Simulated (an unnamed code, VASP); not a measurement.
# CaO in VASP and in the unnamed code

The input INCAR:

```
PREC = Accurate
ENCUT = 600
EDIFF = 1E-7
ISMEAR = 0
SIGMA = 0.02
LREAL = F
LASPH = T
NELM = 120
ALGO = Normal
ISIF = 3
LWAVE = F
LCHARG = F
IBRION = 2
NSW = 100
EDIFFG = -0.002
GGA_COMPAT = F
NELMIN = 4
```

The input KPOINTS:

```
regular mesh
0
Gamma
  8 8 8
```

File POSCAR:

```
CaO
1.0
    0.0000000000      2.4035557000      2.4035557000
    2.4035557000      0.0000000000      2.4035557000
    2.4035557000      2.4035557000      0.0000000000
Ca O
1 1
Direct
    0.0000000000      0.0000000000      0.0000000000
    0.5000000000      0.5000000000      0.5000000000
```

Input for the unnamed code:

```yaml
crystal:
  lattice:
    - [0.0, 2.4035557, 2.4035557]
    - [2.4035557, 0.0, 2.4035557]
    - [2.4035557, 2.4035557, 0.0]
  atoms:
    - { symbol: Ca, position: [0.0, 0.0, 0.0] }
    - { symbol: O, position: [0.5, 0.5, 0.5] }
basis:
  ecutwfc: 420
kpoints:
  mp_grid: { grid: [8, 8, 8] }
hamiltonian:
  xc: lda
  pseudopotentials: { kind: paw }
scf:
  occupations: { method: gaussian, width: 0.02 }
output:
  forces: true
  stress: true
  eigenvalues: true
  write_density: true
  write_potential: true
  elf: true
  volumetric_format: npy
relax:
  adjacent_minimum: "off"
  f_tol: 0.002
  max_steps: 80
  cell: { stress_tol: 0.02 }
```

Alike in both runs: task relaxation of cell and atoms; functional LDA; k mesh 8 × 8 × 8; occupations gaussian, width 0.02 eV; no spin polarisation.

```csv
,VASP,unnamed code
version,VASP 6.6.1,unnamed code
potentials or method,"VASP PAW LDA potentials, release 64 (Ca_sv, O)","scalar-relativistic, plane waves, PAW"
plane-wave cutoff (eV),600,420
valence electrons in the cell,16,16
```

The unnamed code gave:

```
gap on the k mesh at the Fermi level, each at its own relaxed structure (eV)  : 3.45
relaxed volume (Å³/atom)                                                      : 13.04
relaxed length of the cell vector where the two differ most in proportion (Å) : 3.329
```

**Question.** Estimate VASP's values.

**Answer.** gap on the k mesh at the Fermi level, each at its own relaxed structure (eV): 3.43; relaxed volume (Å³/atom): 13.12; relaxed length of the cell vector where the two differ most in proportion (Å): 3.336.

LDA's correlation is that of Perdew and Zunger in VASP and of Perdew and Wang (1992) in the unnamed code.

Time and hardware:

- unnamed code: 1.3 s of wall time on 4 threads of an Intel Xeon 6975P-C (Granite Rapids), started by `dft run input.yaml --threads 4 --pin off --max-ram 8192MiB --backend cpu --events-out ev --progress --plain --runs-dir out`.

Each run was timed once on a host shared with other jobs, which can slow it. The unnamed code's time covers its whole relaxation, of 7 steps. The unnamed code was a development build. These times show the scale of the cost.
